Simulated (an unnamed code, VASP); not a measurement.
**Two plane-wave programs on SiNi**

INCAR

```
ALGO = Normal ; EDIFF = 1E-6
ENCUT = 600 ; GGA_COMPAT = False
ISIF = 2 ; ISMEAR = 1
LASPH = True ; LCHARG = True
LELF = True ; LREAL = False
LVHAR = True ; LWAVE = False
NBANDS = 70 ; NELM = 120
PREC = Accurate ; SIGMA = 0.1
```

File KPOINTS:

```
k-points
0
Gamma
  4 4 4
```

POSCAR

```
SiNi
1.0
    0.0000000000      3.3970617458      5.5985038682
    5.1384089322      0.0000000000      5.5985038682
    5.1384089322      3.3970617458      0.0000000000
Si Ni
8 8
Direct
    0.2574661386      0.3283717858      0.4925338614
    0.7574661386      0.8283717858      0.9925338614
    0.2425338614      0.1716282142      0.0074661386
    0.7425338614      0.6716282142      0.5074661386
    0.1716282142      0.7425338614      0.5783717858
    0.6716282142      0.2425338614      0.0783717858
    0.3283717858      0.7574661386      0.9216282142
    0.8283717858      0.2574661386      0.4216282142
    0.2150833354      0.4734900663      0.0349166646
    0.7150833354      0.9734900663      0.5349166646
    0.2849166646      0.0265099337      0.4650833354
    0.7849166646      0.5265099337      0.9650833354
    0.0265099337      0.7849166646      0.2234900663
    0.5265099337      0.2849166646      0.7234900663
    0.4734900663      0.7150833354      0.2765099337
    0.9734900663      0.2150833354      0.7765099337
```

Input for the unnamed code:

```yaml
crystal:
  lattice:
    - [0.0, 3.3970617458, 5.5985038682]
    - [5.1384089322, 0.0, 5.5985038682]
    - [5.1384089322, 3.3970617458, 0.0]
  atoms:
    - { symbol: Si, position: [0.2574661386, 0.3283717858, 0.4925338614] }
    - { symbol: Si, position: [0.7574661386, 0.8283717858, 0.9925338614] }
    - { symbol: Si, position: [0.2425338614, 0.1716282142, 0.0074661386] }
    - { symbol: Si, position: [0.7425338614, 0.6716282142, 0.5074661386] }
    - { symbol: Si, position: [0.1716282142, 0.7425338614, 0.5783717858] }
    - { symbol: Si, position: [0.6716282142, 0.2425338614, 0.0783717858] }
    - { symbol: Si, position: [0.3283717858, 0.7574661386, 0.9216282142] }
    - { symbol: Si, position: [0.8283717858, 0.2574661386, 0.4216282142] }
    - { symbol: Ni, position: [0.2150833354, 0.4734900663, 0.0349166646] }
    - { symbol: Ni, position: [0.7150833354, 0.9734900663, 0.5349166646] }
    - { symbol: Ni, position: [0.2849166646, 0.0265099337, 0.4650833354] }
    - { symbol: Ni, position: [0.7849166646, 0.5265099337, 0.9650833354] }
    - { symbol: Ni, position: [0.0265099337, 0.7849166646, 0.2234900663] }
    - { symbol: Ni, position: [0.5265099337, 0.2849166646, 0.7234900663] }
    - { symbol: Ni, position: [0.4734900663, 0.7150833354, 0.2765099337] }
    - { symbol: Ni, position: [0.9734900663, 0.2150833354, 0.7765099337] }
basis:
  ecutwfc: 420
  xc_grid: 2
hamiltonian:
  xc: lda
  pseudopotentials: { kind: paw, paw: { folder: soft_1 } }
kpoints:
  mp_grid: { grid: [4, 4, 4] }
scf:
  occupations: { method: methfessel_paxton, width: 0.1 }
  max_iter: 120
output:
  forces: true
  stress: true
```

Alike in both runs: task single point; functional LDA; k mesh 4 × 4 × 4; occupations methfessel-paxton of order 1, width 0.1 eV; no spin polarisation.

```csv
,VASP,unnamed code
version,VASP 6.6.1,unnamed code
potentials or method,"VASP PAW LDA potentials, release 64 (Si, Ni)",plane-wave PAW DFT
plane-wave cutoff (eV),600,420
valence electrons in the cell,112,176
```

```tsv
	VASP	unnamed code	unnamed code less VASP
pressure (GPa)	-10.3	-10.5	-0.24
traceless stress, the component that is largest in VASP (GPa)	-0.24	-0.11	+0.132
rms of the force components (eV/Å)	0.068	0.072	+0.0044
```

The unnamed code warns that its potentials were made for another functional, while VASP's fit it. LDA's correlation is that of Perdew and Zunger in VASP and of Perdew and Wang (1992) in the unnamed code. Atom by atom the forces differ by 0.007 eV/Å (rms over components). VASP's potentials hold 112 valence electrons a cell and the unnamed code's 176, so a difference there can come from the potentials and not from the codes.

How long it took:

- unnamed code: 4 s of wall time on 1 NVIDIA H100 GPU, with 2 threads of an AMD EPYC 7R13 (Zen 3).

Each run was timed once on a shared host, so it is rough. A run may also have computed things that aren't shown. The unnamed code was a development build. These times show the scale of the cost.
